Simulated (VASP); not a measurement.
Wanted: the native input for a VASP 6.6.1 run.

- Task: single point
- Functional: PBE
- Potentials or basis: VASP PAW PBE potentials, release 64 (Mg, Se, O)
- Cutoff: 600 eV
- k mesh: 4 × 4 × 4
- Occupations: gaussian, width 0.1 eV
- Spin: no spin polarisation
- Dipole correction: no
- Further INCAR settings: ALGO = Normal; EDIFF = 1e-06; NBANDS = 17

The structure of Mg3SeO lies in POSCAR:

```
Mg3SeO
1.0
    4.1862299800      0.0000000000      0.0000000000
    0.0000000000      4.1862299800      0.0000000000
    0.0000000000      0.0000000000      4.1862299800
Mg Se O
3 1 1
Direct
    0.5000000000      0.5000000000      0.0000000000
    0.0000000000      0.5000000000      0.5000000000
    0.5000000000      0.0000000000      0.5000000000
    0.5000000000      0.5000000000      0.5000000000
    0.0000000000      0.0000000000      0.0000000000
```

The cell was generated, and may not be a known phase.

The input as run:

INCAR

```
SYSTEM = Mg3SeO
ALGO = Normal
EDIFF = 1E-6
ENCUT = 600
GGA = PE
GGA_COMPAT = .FALSE.
ISIF = 2
ISMEAR = 0
LASPH = .TRUE.
LCHARG = .FALSE.
LREAL = .FALSE.
LWAVE = .FALSE.
NBANDS = 17
NELM = 120
PREC = Accurate
SIGMA = 0.1
```

KPOINTS

```
k-points
0
G
  4 4 4
  0 0 0
```

Potentials or basis: VASP PAW PBE potentials, release 64 (Mg, Se, O).

Launch:

```bash
$ cat potpaw_PBE.64/Mg/POTCAR potpaw_PBE.64/Se/POTCAR potpaw_PBE.64/O/POTCAR > POTCAR
$ mpirun -np 1 vasp_std > vasp.out
```

It gave:

- Pressure: 52.0 GPa
- Band gap on the k mesh: zero (bands 9 and 10 overlap by 1.08 eV)

Caveat: the k points lie up to 0.38 Å⁻¹ apart, too coarse for converged energies and pressures of a metal.

It took 20 s on 1 thread of Intel Xeon 8481C, with other jobs on the host, peak memory 0.21 GiB.
